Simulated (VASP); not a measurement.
Here is a VASP 6.6.1 calculation.

POSCAR

```
MoS2
1.0
   -3.2157181443      0.0000000000      0.0000000000
   -1.6078590721     -2.7848936044      0.0000000000
    0.0000000000      0.0000000000     21.8592766949
Mo S
3 6
Direct
    0.6666666667      0.6666666667      0.1438074621
    0.0000000000      0.0000000000      0.7189797930
    0.3333333333      0.3333333333      0.4313936275
    0.6666666667      0.6666666667      0.7900884371
    1.0000000000      0.0000000000      0.5025022716
    0.3333333333      0.3333333333      0.2149161062
    0.6666666667      0.6666666667      0.3602849834
    1.0000000000      0.0000000000      0.0726988179
    0.3333333333      0.3333333333      0.6478711489
```

Contents of INCAR.step1:

```
ALGO     = Normal         # electronic algorithm
EDIFF    = 1E-5           # SCF threshold, eV
ENCUT    = 550            # plane-wave cutoff, eV
GGA      = PE             # functional
GGA_COMPAT= F            
ISMEAR   = 0              # smearing method
KPAR     = 4            
LASPH    = T              # aspherical terms in the spheres
LCHARG   = F              # write CHGCAR
LREAL    = F              # projectors in reciprocal space
LWAVE    = T              # write WAVECAR
NBANDS   = 49             # bands
NELM     = 120            # most SCF steps
PREC     = Accurate       # precision mode
SIGMA    = 0.15           # smearing width, eV
```

The input INCAR.step2:

```
ALGO     = Normal         # electronic algorithm
EDIFF    = 1E-6           # SCF threshold, eV
ENCUT    = 550            # plane-wave cutoff, eV
GGA_COMPAT= F            
ISIF     = 2              # what is computed and relaxed
ISMEAR   = 0              # smearing method
ISTART   = 1            
KPAR     = 4            
LASPH    = T              # aspherical terms in the spheres
LCHARG   = T              # write CHGCAR
LMIXTAU  = T            
LREAL    = F              # projectors in reciprocal space
LVHAR    = T            
LWAVE    = F              # write WAVECAR
METAGGA  = R2SCAN         # meta-GGA
NBANDS   = 49             # bands
NELM     = 120            # most SCF steps
PREC     = Accurate       # precision mode
SIGMA    = 0.15           # smearing width, eV
```

The input KPOINTS:

```
k-points
0
Gamma
  17 17 3
```

Potentials or basis: VASP PAW PBE potentials, release 64 (Mo_sv, S).

The run is started by

```console
$ cat potpaw_PBE.64/Mo_sv/POTCAR potpaw_PBE.64/S/POTCAR > POTCAR
$ cp INCAR.step1 INCAR
$ mpirun -np 4 vasp_std > vasp.out
$ cp INCAR.step2 INCAR
$ mpirun -np 4 vasp_std > vasp.out
```

(1) What does it give for the pressure?

(2) What does it give for the band gap on the k mesh?

(3) Predict the largest force.

Results:

(1) 0.0 GPa.

(2) zero (bands 39 and 40 overlap by 0.82 eV).

(3) 0.016 eV/Å.

Caveat: the cell differs from its parent crystal (the distance across one plane changed); the PAW data sets were made with another functional, which shifts forces and pressure a little.

Time and hardware: the r2SCAN single point behind this (9 atoms in its input) took 41 min of wall time on 4 MPI ranks of virtual AMD Turin. The host was shared, so the time is rough.
